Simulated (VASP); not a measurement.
A run of VASP 6.6.1 is set up as follows.

The input INCAR:

```
SYSTEM = Sc4PbF2
PREC = Accurate ; ENCUT = 600
EDIFF = 1E-7 ; ISMEAR = 0
SIGMA = 0.1 ; LREAL = .FALSE.
LASPH = .TRUE. ; NELM = 80
ALGO = Normal ; ISIF = 3
LWAVE = .FALSE. ; LCHARG = .FALSE.
GGA = PE ; IBRION = 2
NSW = 90 ; EDIFFG = -0.04
```

File KPOINTS:

```
regular mesh
0
G
  6 6 4
  0 0 0
```

File POSCAR:

```
Sc4PbF2
1.0
    5.5843459800      0.0000000000      0.0000000000
   -2.7921729900      4.8361854800      0.0000000000
    0.0000000000      0.0000000000      5.3067180600
Sc Pb F
4 1 2
Direct
    0.5000000000      0.0000000000      0.0000000000
    0.0000000000      0.5000000000      0.0000000000
    0.5000000000      0.5000000000      0.0000000000
    0.0000000000      0.0000000000      0.5000000000
    0.0000000000      0.0000000000      0.0000000000
    0.3333333300      0.6666666700      0.0000000000
    0.6666666700      0.3333333300      0.0000000000
```

Potentials or basis: VASP PAW PBE potentials, release 64 (Sc_sv, Pb_d, F).

Command:

```sh
$ cat potpaw_PBE.64/Sc_sv/POTCAR potpaw_PBE.64/Pb_d/POTCAR potpaw_PBE.64/F/POTCAR > POTCAR
$ mpirun -np 1 vasp_std > vasp.out
```

(1) What does it give for the space group after relaxing (to 0.1 Å)?

(2) Predict the relaxed volume.

(3) Predict the band gap on the k mesh.

Results:

(1) P6/mmm (No. 191).

(2) 31.75 Å³/atom.

(3) zero (bands 36 and 37 overlap by 0.47 eV).

Caveat: the volume moved by over 15 % at a fixed basis, so the end points are rough; spin-orbit coupling is left out, which moves the levels of the heavy elements.

The PBE cell relaxation behind this (7 atoms in its input) needed 15 min (wall time) on one MPI rank of Intel Xeon Platinum 8559C (Emerald Rapids). The host was shared with other jobs.
